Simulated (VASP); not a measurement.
# FrI (Fm-3m) in VASP: a series of runs

The runs below take FrI through single point, with r2SCAN.

Program: VASP 6.6.1. These are calculated values, not measurements. Logs are shortened: lines on timing, memory, paths and dates and some standing lists are left out, and cuts for length are marked.

## (1) The cell of the first run

Symmetry: Fm-3m, No. 225, cubic system. The conventional cell has a = 7.834 Å, b = 7.834 Å, c = 7.834 Å, α = 90.00°, β = 90.00°, γ = 90.00°. Fr (site symmetry m-3m) has 6 I at 3.92 Å within 5.1 Å. I (site symmetry m-3m) has 6 Fr at 3.92 Å within 5.1 Å.

## (2) Single point, r2SCAN (60.09 Å³/atom)

File POSCAR:

```
FrI
1.0
    0.0000000000      3.9168465837      3.9168465837
    3.9168465837      0.0000000000      3.9168465837
    3.9168465837      3.9168465837      0.0000000000
Fr I
1 1
Direct
    0.5000000000      0.5000000000      0.5000000000
    0.0000000000      0.0000000000      0.0000000000
```

File INCAR.step1:

```
  PREC = Accurate
  ENCUT = 550
  ISMEAR = 0
  SIGMA = 0.05
  LREAL = F
  LASPH = T
  NELM = 120
  NBANDS = 15
  GGA = PE
  ALGO = Normal
  EDIFF = 1E-5
  LWAVE = T
  LCHARG = F
  GGA_COMPAT = F
```

File INCAR.step2:

```
  PREC = Accurate
  ENCUT = 550
  EDIFF = 1E-6
  ISMEAR = 0
  SIGMA = 0.05
  LREAL = F
  LASPH = T
  NELM = 120
  ALGO = Normal
  ISIF = 2
  LWAVE = F
  LCHARG = F
  METAGGA = R2SCAN
  LMIXTAU = T
  NBANDS = 15
  ISTART = 1
  GGA_COMPAT = F
```

File KPOINTS:

```
Automatic mesh
0
Gamma
  6 6 6
```

Potentials or basis: VASP PAW PBE potentials, release 64 (Fr_sv, I).

The run is started by

```bash
> cat potpaw_PBE.64/Fr_sv/POTCAR potpaw_PBE.64/I/POTCAR > POTCAR
> cp INCAR.step1 INCAR
> mpirun -np 1 vasp_std > vasp.out
> cp INCAR.step2 INCAR
> mpirun -np 1 vasp_std > vasp.out
```

OUTCAR:

```text
PREC = Accurate
   ENCUT = 550
   EDIFF = 1E-6
   ISMEAR = 0
   LREAL = F
   LASPH = T
   NELM = 120
   ISIF = 2
   METAGGA = R2SCAN
   ISTART = 1

 ion  position               nearest neighbor table
   1  0.500  0.500  0.500-
   2  0.000  0.000  0.000-

  LATTYP: Found a face centered cubic cell.
 ALAT       =     7.8336931674

  Lattice vectors:

 A1 = (   0.0000000000,   3.9168465837,   3.9168465837)
 A2 = (   3.9168465837,   0.0000000000,   3.9168465837)
 A3 = (   3.9168465837,   3.9168465837,   0.0000000000)

Analysis of symmetry for initial positions (statically):
=====================================================================
 Subroutine PRICEL returns:
 Original cell was already a primitive cell.

 Routine SETGRP: Setting up the symmetry group for a
 face centered cubic supercell.

 Subroutine GETGRP returns: Found 48 space group operations
 (whereof 48 operations were pure point group operations)
 out of a pool of 48 trial point group operations.

The static configuration has the point symmetry O_h .

Analysis of symmetry for dynamics (positions and initial velocities):
=====================================================================
 Subroutine PRICEL returns:
 Original cell was already a primitive cell.

 Routine SETGRP: Setting up the symmetry group for a
 face centered cubic supercell.

 Subroutine GETGRP returns: Found 48 space group operations
 (whereof 48 operations were pure point group operations)
 out of a pool of 48 trial point group operations.

The dynamic configuration has the point symmetry O_h .

 Subroutine INISYM returns: Found 48 space group operations
 (whereof 48 operations are pure point group operations),
 and found     1 'primitive' translations

----------------------------------------------------------------------------------------

                                     Primitive cell

  volume of cell :     120.1821

  direct lattice vectors                    reciprocal lattice vectors
     0.000000000  3.916846584  3.916846584    -0.127653711  0.127653711  0.127653711
     3.916846584  0.000000000  3.916846584     0.127653711 -0.127653711  0.127653711
     3.916846584  3.916846584  0.000000000     0.127653711  0.127653711 -0.127653711

  length of vectors
     5.539257560  5.539257560  5.539257560     0.221102712  0.221102712  0.221102712

  position of ions in fractional coordinates (direct lattice)
     0.500000000  0.500000000  0.500000000
     0.000000000  0.000000000  0.000000000

  ion indices of the primitive-cell ions
   primitive index   ion index
                 1           1
                 2           2

----------------------------------------------------------------------------------------

 KPOINTS: Automatic mesh

Automatic generation of k-mesh.
 Grid dimensions read from file:
 generate k-points for:    6    6    6

 Generating k-lattice:

  Cartesian coordinates                     Fractional coordinates (reciprocal lattice)
    -0.021275618  0.021275618  0.021275618     0.166666667  0.000000000  0.000000000
     0.021275618 -0.021275618  0.021275618     0.000000000  0.166666667  0.000000000
     0.021275618  0.021275618 -0.021275618     0.000000000  0.000000000  0.166666667

  Length of vectors
     0.036850452  0.036850452  0.036850452

  Shift w.r.t. Gamma in fractional coordinates (k-lattice)
     0.000000000  0.000000000  0.000000000

 Subroutine IBZKPT returns following result:
 ===========================================

 Found     16 irreducible k-points:

 Following reciprocal coordinates:
            Coordinates               Weight
  0.000000  0.000000  0.000000      1.000000
  0.166667  0.000000  0.000000      8.000000
  0.333333  0.000000  0.000000      8.000000
  0.500000  0.000000  0.000000      4.000000
  0.166667  0.166667  0.000000      6.000000
  0.333333  0.166667  0.000000     24.000000
[... 8 lines left out ...]
 -0.333333  0.333333  0.166667     24.000000
 -0.333333  0.500000  0.166667     12.000000
   k-points           NKPTS =     16   k-points in BZ     NKDIM =     16   number of bands    NBANDS=     15
   number of dos      NEDOS =    301   number of ions     NIONS =      2
   total plane-waves  NPLWV =  74088
   dimension x,y,z NGX =    42 NGY =   42 NGZ =   42
   dimension x,y,z NGXF=    84 NGYF=   84 NGZF=   84
   ions per type =               1   1
   NGX,Y,Z   is equivalent  to a cutoff of  12.61, 12.61, 12.61 a.u.
   NGXF,Y,Z  is equivalent  to a cutoff of  25.21, 25.21, 25.21 a.u.
 SYSTEM =  unknown system
   PREC   = accura    normal or accurate (medium, high low for compatibility)
   ISTART =      1    job   : 0-new  1-cont  2-samecut
   ICHARG =      0    charge: 1-file 2-atom 10-const
   ISPIN  =      1    spin polarized calculation?
   LNONCOLLINEAR =      F non collinear calculations
   LSORBIT =      F    spin-orbit coupling
   LASPH  =      T    aspherical Exc in radial PAW
   ENCUT  =  550.0 eV  40.42 Ry    6.36 a.u.  10.59 10.59 10.59*2*pi/ulx,y,z
   NELM   =    120;   NELMIN=  2; NELMDL=  0     # of ELM steps
   EDIFF  = 0.1E-05   stopping-criterion for ELM
   LREAL  =      F    real-space projection
   EDIFFG = 0.1E-04   stopping-criterion for IOM
   NSW    =      0    number of steps for IOM
   IBRION =     -1    ionic relax: 0-MD 1-quasi-New 2-CG
   NFREE  =      0    steps in history (QN), initial steepest desc. (CG)
   ISIF   =      2    stress and relaxation
   ISYM   =      2    0-nonsym 1-usesym 2-fastsym
   POTIM  = 0.5000    time-step for ionic-motion
   TEBEG  =    0.0;   TEEND  =   0.0 temperature during run
   PSTRESS=    0.0 pullay stress
   NELECT =      16.0000    total number of electrons
   NUPDOWN=      -1.0000    fix difference up-down
   EMIN   =  10.00;   EMAX   =-10.00  energy-range for DOS
   EFERMI =   0.00;   METHOD = LEGACY
   ISMEAR =     0;   SIGMA  =   0.05  broadening in eV -4-tet -1-fermi 0-gaus
   EFERMI_NEDOS =   21; number of points for ismear=-14 and -15
   IALGO  =     38    algorithm
   IMIX   =      4    mixing-type and parameters
     AMIX     =   0.40;   BMIX     =  1.00
     AMIX_MAG =   1.60;   BMIX_MAG =  1.00
  volume/ion in A,a.u.               =      60.09       405.51
  Fermi-wavevector in a.u.,A,eV,Ry     =   0.835927  1.579673  9.507393  0.698774
  Thomas-Fermi vector in A             =   1.949566
   LORBIT       =      0    0 simple, 1 ext, 2 COOP (PROOUT), +10 PAW based schemes
   METAGGA = R2SCAN    functional components
   LHFCALC =     F    Hartree Fock is set to
   AEXX    =    0.0000 exact exchange contribution
   IVDW    =     0    specifies the selected vdW correction
   LEPSILON=     F    determine dielectric tensor
   LRPA    =     F    only Hartree local field effects (RPA)
 non-spin polarized calculation
 Gauss-broadening in eV      SIGMA  =   0.05
  energy-cutoff  :      550.00
  volume of cell :      120.18
 maximum number of plane-waves:      3548
   NGX = 21   NGY = 21   NGZ = 21

 number of electron      15.9999999 magnetization

 Free energy of the ion-electron system (eV)
  ---------------------------------------------------
  ext. energy  EPLUGINS =         0.00000000
  ---------------------------------------------------
  free energy    TOTEN  =       -90.36052071 eV

  energy without entropy =      -90.36052071  energy(sigma->0) =      -90.36052071

 E-fermi :  -0.5278     XC(G=0):  -7.2637

 val. band max:       -0.7944185008   @ k =   0.0000   0.0000   0.0000
 cond. band min:       3.3776160596   @ k =   0.0000   0.0000   0.0000
 fundamental gap:      4.1720345605
 Fermi energy:        -0.5277595161

 k-point     1 :       0.0000    0.0000    0.0000
  band No.  band energies     occupation
      1     -23.1199      2.00000
      2     -11.3000      2.00000
      3      -6.5234      2.00000
      4      -6.5234      2.00000
      5      -6.5233      2.00000
      6      -0.7944      2.00000
      7      -0.7944      2.00000
      8      -0.7944      2.00000
      9       3.3776      0.00000
     10       5.4502      0.00000
     11       5.4502      0.00000
     12       5.4502      0.00000
     13       6.2935      0.00000
     14       6.2935      0.00000
     15       7.9043      0.00000

 k-point     2 :       0.1667    0.0000    0.0000
  band No.  band energies     occupation
      1     -23.1184      2.00000
      2     -11.3080      2.00000
      3      -6.5229      2.00000
      4      -6.5229      2.00000
      5      -6.5164      2.00000
      6      -1.0427      2.00000
      7      -0.8893      2.00000
      8      -0.8893      2.00000
      9       3.9617      0.00000
     10       5.3397      0.00000
     11       5.7270      0.00000
     12       5.7270      0.00000
     13       6.7031      0.00000
     14       6.7031      0.00000
     15       8.7534      0.00000

 k-point     3 :       0.3333    0.0000    0.0000
  band No.  band energies     occupation
      1     -23.1154      2.00000
      2     -11.3240      2.00000
      3      -6.5218      2.00000
      4      -6.5218      2.00000
      5      -6.5027      2.00000
      6      -1.4426      2.00000
      7      -1.0658      2.00000
      8      -1.0658      2.00000
      9       5.1296      0.00000
     10       5.5584      0.00000
     11       6.5203      0.00000
     12       6.5203      0.00000
     13       7.7330      0.00000
     14       7.7330      0.00000
     15       9.1827      0.00000

 k-point     4 :       0.5000    0.0000    0.0000
  band No.  band energies     occupation
      1     -23.1139      2.00000
      2     -11.3319      2.00000
      3      -6.5212      2.00000
      4      -6.5212      2.00000
      5      -6.4959      2.00000
      6      -1.6121      2.00000
      7      -1.1483      2.00000
      8      -1.1483      2.00000
      9       5.6247      0.00000
     10       6.0196      0.00000
     11       7.4974      0.00000
     12       7.4974      0.00000
     13       7.9411      0.00000
     14       7.9412      0.00000
     15       8.7518      0.00000
[... 163 lines left out ...]
 k-point    14 :       0.5000    0.3333    0.1667
  band No.  band energies     occupation
      1     -23.1135      2.00000
      2     -11.3012      2.00000
      3      -6.6417      2.00000
      4      -6.6081      2.00000
      5      -6.5232      2.00000
      6      -1.3082      2.00000
      7      -1.0627      2.00000
      8      -0.8680      2.00000
      9       4.8566      0.00000
     10       5.4835      0.00000
     11       6.9108      0.00000
     12       7.3593      0.00000
     13       7.7660      0.00000
     14       7.9796      0.00000
     15       8.9777      0.00000

 k-point    15 :      -0.3333    0.3333    0.1667
  band No.  band energies     occupation
      1     -23.1126      2.00000
      2     -11.2967      2.00000
      3      -6.6673      2.00000
      4      -6.6622      2.00000
      5      -6.5046      2.00000
      6      -1.3097      2.00000
      7      -0.9922      2.00000
      8      -0.9578      2.00000
      9       5.4184      0.00000
     10       5.5037      0.00000
     11       6.6746      0.00000
     12       7.1302      0.00000
     13       8.1477      0.00000
     14       8.7765      0.00000
     15       9.1129      0.00000

 k-point    16 :      -0.3333    0.5000    0.1667
  band No.  band energies     occupation
      1     -23.1121      2.00000
      2     -11.2799      2.00000
      3      -6.7530      2.00000
      4      -6.6725      2.00000
      5      -6.5354      2.00000
      6      -1.1463      2.00000
      7      -0.9133      2.00000
      8      -0.8669      2.00000
      9       4.6587      0.00000
     10       6.1742      0.00000
     11       6.1913      0.00000
     12       7.1723      0.00000
     13       8.1020      0.00000
     14       8.8431      0.00000
     15       9.2156      0.00000

------------------------ aborting loop because EDIFF is reached ----------------------------------------

  FORCE on cell =-STRESS in cart. coord.  units (eV):
  Direction    XX          YY          ZZ          XY          YZ          ZX
  --------------------------------------------------------------------------------------
  -------------------------------------------------------------------------------------
  Total        0.3063474      0.3063474      0.3063474     -0.0000000      0.0000000      0.0000000
  in kB        4.0839946      4.0839946      4.0839946     -0.0000000      0.0000000      0.0000000
  external PRESSURE =       4.0839946 kB  Pullay stress =       0.0000000 kB

 VOLUME and BASIS-vectors are now :
 -----------------------------------------------------------------------------
  energy-cutoff  :      550.00
  volume of cell :      120.18
      direct lattice vectors                 reciprocal lattice vectors
     0.000000000  3.916846584  3.916846584    -0.127653711  0.127653711  0.127653711
     3.916846584  0.000000000  3.916846584     0.127653711 -0.127653711  0.127653711
     3.916846584  3.916846584  0.000000000     0.127653711  0.127653711 -0.127653711

 POSITION                                       TOTAL-FORCE (eV/Angst)
 -----------------------------------------------------------------------------------
      3.91685      3.91685      3.91685         0.000000      0.000000      0.000000
      0.00000      0.00000      0.00000        -0.000000     -0.000000     -0.000000
 -----------------------------------------------------------------------------------
    total drift:                               -0.000000     -0.000000     -0.000000

  FREE ENERGIE OF THE ION-ELECTRON SYSTEM (eV)
  ---------------------------------------------------
  free  energy   TOTEN  =       -90.3605207072 eV

  energy  without entropy=      -90.3605207072  energy(sigma->0) =      -90.36052071
```

Wall time 2.1 min (1 thread of Intel Xeon 8259CL, shared host); peak memory 0.31 GiB.

Results:

| Quantity | Value |
| --- | --- |
| Free energy | -90.3605 eV |
| Pressure | 0.4 GPa |
| Band gap on the k mesh | 4.17 eV |

Caveat: the PAW data sets were made with another functional, which shifts forces and pressure a little; spin-orbit coupling is left out, which moves the levels of the heavy elements.

## (3) Single point, r2SCAN (61.34 Å³/atom)

This run uses another cell than the first one, of 61.34 Å³/atom.

File POSCAR:

```
FrI
1.0
    0.0000000000      3.9438601724      3.9438601724
    3.9438601724      0.0000000000      3.9438601724
    3.9438601724      3.9438601724      0.0000000000
Fr I
1 1
Direct
    0.5000000000      0.5000000000      0.5000000000
    0.0000000000      0.0000000000      0.0000000000
```

File INCAR.step1:

```
SYSTEM = FrI
  PREC = Accurate
  ENCUT = 550
  ISMEAR = 0
  SIGMA = 0.05
  LREAL = .FALSE.
  LASPH = .TRUE.
  NELM = 120
  NBANDS = 15
  GGA = PE
  ALGO = Normal
  EDIFF = 1E-5
  LWAVE = .TRUE.
  LCHARG = .FALSE.
  GGA_COMPAT = .FALSE.
```

File INCAR.step2:

```
SYSTEM = FrI
  PREC = Accurate
  ENCUT = 550
  EDIFF = 1E-6
  ISMEAR = 0
  SIGMA = 0.05
  LREAL = .FALSE.
  LASPH = .TRUE.
  NELM = 120
  ALGO = Normal
  ISIF = 2
  LWAVE = .FALSE.
  LCHARG = .FALSE.
  METAGGA = R2SCAN
  LMIXTAU = .TRUE.
  NBANDS = 15
  ISTART = 1
  GGA_COMPAT = .FALSE.
```

File KPOINTS:

```
regular mesh
0
G
  6 6 6
  0 0 0
```

Potentials or basis: VASP PAW PBE potentials, release 64 (Fr_sv, I).

The run is started by

```bash
> cat potpaw_PBE.64/Fr_sv/POTCAR potpaw_PBE.64/I/POTCAR > POTCAR
> cp INCAR.step1 INCAR
> mpirun -np 1 vasp_std > vasp.out
> cp INCAR.step2 INCAR
> mpirun -np 1 vasp_std > vasp.out
```

Run time: 2.4 min. Hardware: 1 thread of Intel Xeon 8259CL, shared host; peak memory 0.39 GiB.

The run converged. Its results:

```
Free energy            : -90.3653 eV
Pressure               : 0.2 GPa
Band gap on the k mesh : 4.13 eV
```

Levels at points of the mesh, in eV from the valence-band top:
```csv
k point,band 6,band 7,band 8,band 9,band 10,band 11
"(0.00, 0.00, 0.00)",0.00,0.00,0.00,4.13,6.25,6.25
"(0.50, 0.00, 0.00)",-0.79,-0.33,-0.33,6.38,6.76,8.24
"(0.50, 0.50, 0.00)",-0.14,-0.03,-0.03,4.87,6.29,8.01
```

Caveat: the PAW data sets were made with another functional, which shifts forces and pressure a little; spin-orbit coupling is left out, which moves the levels of the heavy elements.

[end of part 1 of 2]
